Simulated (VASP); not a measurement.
Input of a VASP 6.6.1 run:

INCAR

```
  ALGO = Normal
  EDIFF = 1E-6
  ENCUT = 520
  ISIF = 2
  ISMEAR = -1
  LASPH = T
  LCHARG = F
  LREAL = F
  LWAVE = F
  NBANDS = 10
  NELM = 60
  PREC = Accurate
  SIGMA = 0.1
```

File KPOINTS:

```
k-points
0
Gamma
  27 27 27
```

Contents of POSCAR:

```
Fe
1.0
   -1.3498227877      1.3498227877      1.3498227877
    1.3498227877     -1.3498227877      1.3498227877
    1.3498227877      1.3498227877     -1.3498227877
Fe
1
Direct
    0.0000000000      0.0000000000      0.0000000000
```

Potentials or basis: VASP PAW LDA potentials, release 64 (Fe).

Command:

```sh
$ cat potpaw_LDA.64/Fe/POTCAR > POTCAR
$ mpirun -np 1 vasp_std > vasp.out
```

(1) What does it give for the band gap on the k mesh?

(2) Predict the pressure.

Results:

(1) zero (band 4 reaches 8.48 eV, above the bottom of band 5 at 6.19 eV).

(2) -0.2 GPa.

Caveat: the run has no spin polarisation.

The LDA single point behind this took 30 s of wall time on one MPI rank of Intel Xeon Platinum 8488C (Sapphire Rapids). The host was shared with other jobs.
